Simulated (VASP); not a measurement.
Wanted: the native input for a VASP 6.6.1 run.

* Task: single point
* Functional: PBEsol
* Potentials or basis: VASP PAW PBE potentials, release 64 (Au)
* Cutoff: 520 eV
* k mesh: 18 × 18 × 10
* Occupations: gaussian, width 0.15 eV
* Spin: no spin polarisation
* Dipole correction: no
* Further INCAR settings: ALGO = Fast; EDIFF = 1e-07; NBANDS = 18

The structure of Au lies in POSCAR:

```
Au
1.0
    2.8274984502      0.0000000000      0.0000000000
   -1.4137492251      2.4486854870      0.0000000000
    0.0000000000      0.0000000000      4.6360000000
Au
2
Direct
    0.3333333333      0.6666666667      0.7500000000
    0.6666666667      0.3333333333      0.2500000000
```

This isn't the form of Au at room conditions, which is fcc.

This cell differs from its parent crystal: strain -0.025 along x and y, -0.050 along z.

The input as run:

INCAR

```
SYSTEM = Au
PREC     = Accurate       ! precision mode
ENCUT    = 520            ! plane-wave cutoff, eV
EDIFF    = 1E-7           ! SCF threshold, eV
ISMEAR   = 0              ! smearing method
SIGMA    = 0.15           ! smearing width, eV
LREAL    = .False.        ! projectors in reciprocal space
LASPH    = .True.         ! aspherical terms in the spheres
NELM     = 60             ! most SCF steps
ALGO     = Fast           ! electronic algorithm
ISIF     = 2              ! what is computed and relaxed
LWAVE    = .False.        ! write WAVECAR
LCHARG   = .False.        ! write CHGCAR
GGA      = PS             ! functional
NBANDS   = 18             ! bands
```

KPOINTS

```
Automatic mesh
0
Gamma
  18 18 10
  0 0 0
```

Potentials or basis: VASP PAW PBE potentials, release 64 (Au).

The run is started by

```bash
$ cat potpaw_PBE.64/Au/POTCAR > POTCAR
$ mpirun -np 1 vasp_std > vasp.out
```

It gave:

The pressure is 11.8 GPa. The band gap on the k mesh is zero (bands 11 and 12 overlap by 7.34 eV).

Caveat: the cell differs from its parent crystal (strain -0.025 along x and y, -0.050 along z); the cell stands under pressure; the PAW data sets were made with another functional, which shifts forces and pressure a little; spin-orbit coupling is left out, which moves the levels of the heavy elements.

Run time: 2.1 min on 1 thread of AMD EPYC 7R13 Processor (Zen 3), on a shared host, peak memory 0.2 GiB.
